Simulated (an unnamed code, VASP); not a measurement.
One calculation of YN, two programs

POSCAR

```
YN
1.0
    0.0000000000      2.4480481424      2.4480481424
    2.3880709630      0.0000000000      2.4480481424
    2.3880709630      2.4480481424      0.0000000000
Y N
1 1
Direct
    0.0000000000      0.0000000000      0.0000000000
    0.5000000000      0.5000000000      0.5000000000
```

Contents of INCAR.step1:

```
PREC = Accurate
ENCUT = 520
EDIFF = 1E-5
ISMEAR = -1
SIGMA = 0.02
LREAL = False
LASPH = True
NELM = 120
ALGO = Normal
ISIF = 2
LWAVE = True
GGA = PE
NBANDS = 15
GGA_COMPAT = False
```

INCAR.step2

```
PREC = Accurate
ENCUT = 520
EDIFF = 1E-6
ISMEAR = -1
SIGMA = 0.02
LREAL = False
LASPH = True
NELM = 120
ALGO = Normal
ISIF = 2
LWAVE = False
LCHARG = True
GGA = PE
LHFCALC = True
HFSCREEN = 0.2079
PRECFOCK = Normal
LELF = True
LVHAR = True
ISTART = 1
NBANDS = 15
GGA_COMPAT = False
```

File KPOINTS:

```
regular mesh
0
Gamma
  6 6 6
```

Input for the unnamed code:

```yaml
crystal:
  lattice:
    - [0.0, 2.4480481424, 2.4480481424]
    - [2.388070963, 0.0, 2.4480481424]
    - [2.388070963, 2.4480481424, 0.0]
  atoms:
    - { symbol: "Y", position: [0.0, 0.0, 0.0] }
    - { symbol: "N", position: [0.5, 0.5, 0.5] }
kpoints:
  mp_grid: { grid: [6, 6, 6] }
  band_path:
    path:
      - [0.0, 0.0, 0.0]
      - [0.5, 0.0, 0.5]
      - [0.625, 0.25, 0.625]
      - [0.375, 0.375, 0.75]
      - [0.5, 0.5, 0.5]
      - [0.5, 0.25, 0.75]
    npoints: 1
hamiltonian:
  xc: hse06
scf:
  occupations: { method: fermi_dirac, width: 0.02 }
  n_extra_bands: 4
output:
  forces: true
  stress: true
  eigenvalues: true
```

Change from the starting cell: uniaxial_x strain -2.5%.

Alike in both runs: task single point; functional HSE06; k mesh 6 × 6 × 6; occupations fermi-dirac, width 0.02 eV; no spin polarisation.

|  | VASP | unnamed code |
| --- | --- | --- |
| version | VASP 6.6.1 | unnamed code |
| potentials or method | VASP PAW PBE potentials, release 64 (Y_sv, N) | plane waves, PAW |
| plane-wave cutoff (eV) | 520 | 420 |
| valence electrons in the cell | 16 | 16 |

VASP gave:

| Property | Result |
| --- | --- |
| gap on the k mesh at the Fermi level (eV) | 0.94 |
| pressure (GPa) | 2.8 |
| traceless stress, the component that is largest in VASP (GPa) | 4.59 |

Task: What did the unnamed code give for the same quantities?

Result: gap on the k mesh at the Fermi level (eV): 0.94; pressure (GPa): 3.2; traceless stress, the component that is largest in VASP (GPa): 4.63.

With one functional, cell and mesh, what is left measures potentials, basis and numerics. The unnamed code's warnings: stress exchange threshold loose, stress scf threshold loose.
